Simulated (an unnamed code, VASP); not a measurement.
**Two plane-wave programs on ZrO2**

Contents of INCAR:

```
  PREC = Accurate
  ENCUT = 600
  EDIFF = 1E-6
  ISMEAR = 0
  SIGMA = 0.022
  LREAL = F
  LASPH = T
  NELM = 120
  ALGO = Normal
  ISIF = 2
  LWAVE = F
  LCHARG = F
  GGA = PE
  NBANDS = 19
  GGA_COMPAT = F
```

Contents of KPOINTS:

```
Automatic mesh
0
Gamma
  9 9 9
```

Contents of POSCAR:

```
ZrO2
1.0
    0.0000000000      2.5450727058      2.5450727058
    2.5450727058      0.0000000000      2.5450727058
    2.5450727058      2.5450727058      0.0000000000
Zr O
1 2
Direct
    0.0000000000      0.0000000000      0.0000000000
    0.7500000000      0.7500000000      0.7500000000
    0.2500000000      0.2500000000      0.2500000000
```

Contents of input.yaml:

```yaml
crystal:
  lattice:
    - [0.0, 2.5450727058, 2.5450727058]
    - [2.5450727058, 0.0, 2.5450727058]
    - [2.5450727058, 2.5450727058, 0.0]
  atoms:
    - { symbol: Zr, position: [0.0, 0.0, 0.0] }
    - { symbol: O, position: [0.75, 0.75, 0.75] }
    - { symbol: O, position: [0.25, 0.25, 0.25] }
hamiltonian:
  xc: pbe
  pseudopotentials: { kind: paw }
kpoints:
  mp_grid: { grid: [9, 9, 9] }
scf:
  occupations: { method: gaussian, width: 0.022 }
output:
  forces: true
  stress: true
  eigenvalues: true
  write_density: true
  write_potential: true
  elf: true
  volumetric_format: npy
```

Alike in both runs: task single point; functional PBE; k mesh 9 × 9 × 9; occupations gaussian, width 0.022 eV; no spin polarisation.

|  | VASP | unnamed code |
| --- | --- | --- |
| version | VASP 6.6.1 | unnamed code |
| potentials or method | VASP PAW PBE potentials, release 64 (Zr_sv, O) | unnamed-code PAW |
| plane-wave cutoff (eV) | 600 | 420 |
| valence electrons in the cell | 24 | 24 |

|  | VASP | unnamed code | unnamed code less VASP |
| --- | --- | --- | --- |
| gap on the k mesh at the Fermi level (eV) | 3.40 | 3.41 | +0.006 |
| least direct gap on the mesh (eV) | 3.88 | 3.89 | +0.008 |
| pressure (GPa) | 3.8 | 3.7 | -0.08 |

With one functional, cell and mesh, what is left measures potentials, basis and numerics.

Noted on the unnamed code's run: odd divisions of the mesh miss points on the zone boundary, where band edges often lie, so the gap on the mesh can be too wide.

How long it took:

|  | VASP | unnamed code |
| --- | --- | --- |
| wall time | not given | 0.5 s |
| run on | 1 core | 2 threads |
| processor | Intel Xeon 8259CL | AMD EPYC 9R45 (Zen 5) |
| launch command | `mpirun -np 1 vasp_std > vasp.out` | `dft run input.yaml --threads 2 --pin off --max-ram 5632MiB --backend cpu --events-out ev --progress --plain --runs-dir out` |

Each time is that of a single run on a host shared with other jobs, which can slow it. A time includes anything else that the run computed. The unnamed code was a development build.
